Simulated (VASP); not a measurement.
# WS2 in VASP: single point with LDA

Aim: the single point of WS2 with LDA.

All numbers are computed with VASP 6.6.1; they aren't measurements. Logs are shortened: lines on timing, memory, paths and dates and some standing lists are left out, and cuts for length are marked.

## Step 1: The cell of the first run

The cell holds a slab with vacuum, 3 atoms: a = 3.156 Å, b = 3.156 Å, c = 24.340 Å, α = 90.00°, β = 90.00°, γ = 120.00°.

## Step 2: Single point, LDA

INCAR

```
PREC = Accurate
ENCUT = 400
EDIFF = 1E-6
ISMEAR = 0
SIGMA = 0.04
LREAL = False
LASPH = True
NELM = 120
ALGO = Normal
ISIF = 2
LWAVE = False
LCHARG = False
LDIPOL = True
IDIPOL = 3
DIPOL = 0.5 0.5 0.374
GGA = CA
NBANDS = 20
GGA_COMPAT = False
NELMDL = -8
```

KPOINTS

```
Automatic mesh
0
Gamma
  12 12 1
```

POSCAR

```
WS2
1.0
    3.1557112190      0.0000000000      0.0000000000
   -1.5778556095      2.7329260827      0.0000000000
    0.0000000000      0.0000000000     24.3400000000
S W
2 1
Direct
    0.6666666667      0.3333333333      0.3101948271
    0.6666666667      0.3333333333      0.4376013600
    0.3333333333      0.6666666667      0.3738420945
```

Potentials or basis: VASP PAW LDA potentials, release 64 (S, W_sv).

The run is started by

```bash
> cat potpaw_LDA.64/S/POTCAR potpaw_LDA.64/W_sv/POTCAR > POTCAR
> mpirun -np 1 vasp_std > vasp.out
```

OUTCAR:

```text
PREC = Accurate
   ENCUT = 400
   EDIFF = 1E-6
   ISMEAR = 0
   LREAL = False
   LASPH = True
   NELM = 120
   ISIF = 2
   GGA = CA
   NELMDL = -8

 ion  position               nearest neighbor table
   1  0.667  0.333  0.310-   3 2.39   3 2.39   3 2.39
   2  0.667  0.333  0.438-   3 2.39   3 2.39   3 2.39
   3  0.333  0.667  0.374-   1 2.39   1 2.39   1 2.39   2 2.39   2 2.39   2 2.39

  LATTYP: Found a hexagonal cell.
 ALAT       =     3.1557112190
 C/A-ratio  =     7.7129997997

  Lattice vectors:

 A1 = (   3.1557112190,   0.0000000000,   0.0000000000)
 A2 = (  -1.5778556095,   2.7329260827,   0.0000000000)
 A3 = (   0.0000000000,   0.0000000000,  24.3400000000)

Analysis of symmetry for initial positions (statically):
=====================================================================
 Subroutine PRICEL returns:
 Original cell was already a primitive cell.

 Routine SETGRP: Setting up the symmetry group for a
 hexagonal supercell.

 Subroutine GETGRP returns: Found  6 space group operations
 (whereof  6 operations were pure point group operations)
 out of a pool of 24 trial point group operations.

The static configuration has the point symmetry C_3v.

Analysis of symmetry for dynamics (positions and initial velocities):
=====================================================================
 Subroutine PRICEL returns:
 Original cell was already a primitive cell.

 Routine SETGRP: Setting up the symmetry group for a
 hexagonal supercell.

 Subroutine GETGRP returns: Found  6 space group operations
 (whereof  6 operations were pure point group operations)
 out of a pool of 24 trial point group operations.

The dynamic configuration has the point symmetry C_3v.

 Subroutine INISYM returns: Found  6 space group operations
 (whereof  6 operations are pure point group operations),
 and found     1 'primitive' translations

----------------------------------------------------------------------------------------

                                     Primitive cell

  volume of cell :     209.9161

  direct lattice vectors                    reciprocal lattice vectors
     3.155711219  0.000000000  0.000000000     0.316885776  0.182954088  0.000000000
    -1.577855610  2.732926083  0.000000000     0.000000000  0.365908177  0.000000000
     0.000000000  0.000000000 24.340000000     0.000000000  0.000000000  0.041084634

  length of vectors
     3.155711219  3.155711219 24.340000000     0.365908177  0.365908177  0.041084634

  position of ions in fractional coordinates (direct lattice)
     0.666666667  0.333333333  0.310194827
     0.666666667  0.333333333  0.437601360
     0.333333333  0.666666667  0.373842094

  ion indices of the primitive-cell ions
   primitive index   ion index
                 1           1
                 2           2
                 3           3

----------------------------------------------------------------------------------------

 KPOINTS: Automatic mesh

Automatic generation of k-mesh.
 Grid dimensions read from file:
 generate k-points for:   12   12    1

 Generating k-lattice:

  Cartesian coordinates                     Fractional coordinates (reciprocal lattice)
     0.026407148  0.015246174  0.000000000     0.083333333  0.000000000  0.000000000
     0.000000000  0.030492348  0.000000000     0.000000000  0.083333333  0.000000000
     0.000000000  0.000000000  0.041084634     0.000000000  0.000000000  1.000000000

  Length of vectors
     0.030492348  0.030492348  0.041084634

  Shift w.r.t. Gamma in fractional coordinates (k-lattice)
     0.000000000  0.000000000  0.000000000

 Subroutine IBZKPT returns following result:
 ===========================================

 Found     19 irreducible k-points:

 Following reciprocal coordinates:
            Coordinates               Weight
  0.000000  0.000000  0.000000      1.000000
  0.083333 -0.000000  0.000000      6.000000
  0.166667 -0.000000  0.000000      6.000000
  0.250000 -0.000000  0.000000      6.000000
  0.333333 -0.000000  0.000000      6.000000
  0.416667 -0.000000  0.000000      6.000000
[... 11 lines left out ...]
  0.333333  0.250000  0.000000     12.000000
  0.333333  0.333333  0.000000      2.000000
   k-points           NKPTS =     19   k-points in BZ     NKDIM =     19   number of bands    NBANDS=     20
   number of dos      NEDOS =    301   number of ions     NIONS =      3
   total plane-waves  NPLWV =  92160
   dimension x,y,z NGX =    24 NGY =   24 NGZ =  160
   dimension x,y,z NGXF=    48 NGYF=   48 NGZF=  320
   ions per type =               2   1
   NGX,Y,Z   is equivalent  to a cutoff of  12.64, 12.64, 10.93 a.u.
   NGXF,Y,Z  is equivalent  to a cutoff of  25.29, 25.29, 21.86 a.u.
 SYSTEM =  unknown system
   PREC   = accura    normal or accurate (medium, high low for compatibility)
   ISTART =      0    job   : 0-new  1-cont  2-samecut
   ICHARG =      2    charge: 1-file 2-atom 10-const
   ISPIN  =      1    spin polarized calculation?
   LNONCOLLINEAR =      F non collinear calculations
   LSORBIT =      F    spin-orbit coupling
   LASPH  =      T    aspherical Exc in radial PAW
   ENCUT  =  400.0 eV  29.40 Ry    5.42 a.u.   5.15  5.15 39.69*2*pi/ulx,y,z
   NELM   =    120;   NELMIN=  2; NELMDL= -8     # of ELM steps
   EDIFF  = 0.1E-05   stopping-criterion for ELM
   LREAL  =      F    real-space projection
   EDIFFG = 0.1E-04   stopping-criterion for IOM
   NSW    =      0    number of steps for IOM
   IBRION =     -1    ionic relax: 0-MD 1-quasi-New 2-CG
   NFREE  =      0    steps in history (QN), initial steepest desc. (CG)
   ISIF   =      2    stress and relaxation
   ISYM   =      2    0-nonsym 1-usesym 2-fastsym
   POTIM  = 0.5000    time-step for ionic-motion
   TEBEG  =    0.0;   TEEND  =   0.0 temperature during run
   PSTRESS=    0.0 pullay stress
   NELECT =      26.0000    total number of electrons
   NUPDOWN=      -1.0000    fix difference up-down
   EMIN   =  10.00;   EMAX   =-10.00  energy-range for DOS
   EFERMI =   0.00;   METHOD = LEGACY
   ISMEAR =     0;   SIGMA  =   0.04  broadening in eV -4-tet -1-fermi 0-gaus
   EFERMI_NEDOS =   21; number of points for ismear=-14 and -15
   IALGO  =     38    algorithm
   IMIX   =      4    mixing-type and parameters
     AMIX     =   0.40;   BMIX     =  1.00
     AMIX_MAG =   1.60;   BMIX_MAG =  1.00
  volume/ion in A,a.u.               =      69.97       472.19
  Fermi-wavevector in a.u.,A,eV,Ry     =   0.816051  1.542113  9.060656  0.665939
  Thomas-Fermi vector in A             =   1.926250
   LORBIT       =      0    0 simple, 1 ext, 2 COOP (PROOUT), +10 PAW based schemes
   GGA     = CA    functional components
   LHFCALC =     F    Hartree Fock is set to
   AEXX    =    0.0000 exact exchange contribution
   IVDW    =     0    specifies the selected vdW correction
   LEPSILON=     F    determine dielectric tensor
   LRPA    =     F    only Hartree local field effects (RPA)
 non-spin polarized calculation
 Gauss-broadening in eV      SIGMA  =   0.04
  energy-cutoff  :      400.00
  volume of cell :      209.92
 maximum number of plane-waves:      3839
 NGX is ok and might be reduce to    24
   NGX = 11   NGY = 11   NGZ = 79

 dipolmoment           0.000000      0.000000      0.000043 electrons x Angstroem

 number of electron      25.9999999 magnetization

 dipolmoment           0.000000      0.000000     -0.000085 electrons x Angstroem

 Free energy of the ion-electron system (eV)
  ---------------------------------------------------
  ext. energy  EPLUGINS =         0.00000000
  ---------------------------------------------------
  free energy    TOTEN  =       -26.14407745 eV

  energy without entropy =      -26.14407745  energy(sigma->0) =      -26.14407745

 E-fermi :  -2.6103     XC(G=0):  -3.2637

 val. band max:       -2.7749135282   @ k =   0.3333   0.3333   0.0000
 cond. band min:      -0.9151191089   @ k =   0.3333   0.3333   0.0000
 fundamental gap:      1.8597944192
 Fermi energy:        -2.6102815707

 k-point     1 :       0.0000    0.0000    0.0000
  band No.  band energies     occupation
      1     -76.2464      2.00000
      2     -40.7847      2.00000
      3     -40.5984      2.00000
      4     -40.5984      2.00000
      5     -17.5753      2.00000
      6     -15.8271      2.00000
[... 12 lines left out ...]
     19       2.8308      0.00000
     20       3.0192      0.00000

 k-point     2 :       0.0833   -0.0000    0.0000
  band No.  band energies     occupation
      1     -76.2451      2.00000
      2     -40.7801      2.00000
      3     -40.6243      2.00000
      4     -40.6044      2.00000
      5     -17.4549      2.00000
      6     -15.7855      2.00000
[... 12 lines left out ...]
     19       2.9696      0.00000
     20       3.3327      0.00000

 k-point     3 :       0.1667   -0.0000    0.0000
  band No.  band energies     occupation
      1     -76.2415      2.00000
      2     -40.7672      2.00000
      3     -40.6945      2.00000
      4     -40.6207      2.00000
      5     -17.1121      2.00000
      6     -15.6673      2.00000
[... 12 lines left out ...]
     19       3.3697      0.00000
     20       3.9066      0.00000

 k-point     4 :       0.2500   -0.0000    0.0000
  band No.  band energies     occupation
      1     -76.2365      2.00000
      2     -40.7891      2.00000
      3     -40.7496      2.00000
      4     -40.6429      2.00000
      5     -16.6028      2.00000
      6     -15.4939      2.00000
[... 314 lines left out ...]
 k-point    18 :       0.3333    0.2500    0.0000
  band No.  band energies     occupation
      1     -76.2248      2.00000
      2     -40.9093      2.00000
      3     -40.7962      2.00000
      4     -40.7079      2.00000
      5     -15.0964      2.00000
      6     -14.9590      2.00000
[... 12 lines left out ...]
     19       5.0924      0.00000
     20       6.3613      0.00000

 k-point    19 :       0.3333    0.3333    0.0000
  band No.  band energies     occupation
      1     -76.2242      2.00000
      2     -40.8799      2.00000
      3     -40.8413      2.00000
      4     -40.7055      2.00000
      5     -14.9974      2.00000
      6     -14.9152      2.00000
[... 12 lines left out ...]
     19       4.4011      0.00000
     20       6.5296      0.00000

------------------------ aborting loop because EDIFF is reached ----------------------------------------

 vacuum level on the upper side and lower side of the slab       (xc-potential included)        -0.009        -0.007

  FORCE on cell =-STRESS in cart. coord.  units (eV):
  Direction    XX          YY          ZZ          XY          YZ          ZX
  --------------------------------------------------------------------------------------
  -------------------------------------------------------------------------------------
  Total       -0.8598477     -0.8598477      0.0473653      0.0000000     -0.0000000      0.0000000
  in kB       -6.5627583     -6.5627583      0.3615142      0.0000000     -0.0000000      0.0000000
  external PRESSURE =      -4.2546674 kB  Pullay stress =       0.0000000 kB

 VOLUME and BASIS-vectors are now :
 -----------------------------------------------------------------------------
  energy-cutoff  :      400.00
  volume of cell :      209.92
      direct lattice vectors                 reciprocal lattice vectors
     3.155711219  0.000000000  0.000000000     0.316885776  0.182954088  0.000000000
    -1.577855610  2.732926083  0.000000000     0.000000000  0.365908177  0.000000000
     0.000000000  0.000000000 24.340000000     0.000000000  0.000000000  0.041084634

 POSITION                                       TOTAL-FORCE (eV/Angst)
 -----------------------------------------------------------------------------------
      1.57786      0.91098      7.55014        -0.000000     -0.000000     -0.046910
      1.57786      0.91098     10.65122         0.000000      0.000000      0.001193
     -0.00000      1.82195      9.09932         0.000000      0.000000      0.045717
 -----------------------------------------------------------------------------------
    total drift:                               -0.000000      0.000000     -0.000331

  FREE ENERGIE OF THE ION-ELECTRON SYSTEM (eV)
  ---------------------------------------------------
  free  energy   TOTEN  =       -26.1440774479 eV

  energy  without entropy=      -26.1440774479  energy(sigma->0) =      -26.14407745

 vacuum level on the upper side and lower side of the slab         3.191         3.193
```

Run time: 47 s. Hardware: 1 thread of Intel Xeon 8481C, shared host; peak memory 0.25 GiB.

What came out:

```
Free energy            : -26.1441 eV
Largest force          : 0.047 eV/Å
Band gap on the k mesh : 1.86 eV
```

Forces in eV/Å, atoms in the order of the input:
```
S    0.000  0.000 -0.047
S    0.000  0.000  0.001
W    0.000  0.000  0.046
```

Levels at points of the mesh, in eV from the valence-band top:
```csv
k point,band 9,band 10,band 11,band 12,band 13,band 14,band 15,band 16,band 17,band 18
"(0.00, 0.00, 0.00)",-2.92,-2.08,-1.63,-1.63,-0.03,2.99,2.99,3.21,3.21,5.16
"(0.50, 0.00, 0.00)",-4.46,-3.47,-2.07,-1.20,-0.89,2.94,3.40,4.11,4.92,5.16
```

Caveat: spin-orbit coupling is left out, which moves the levels of the heavy elements.
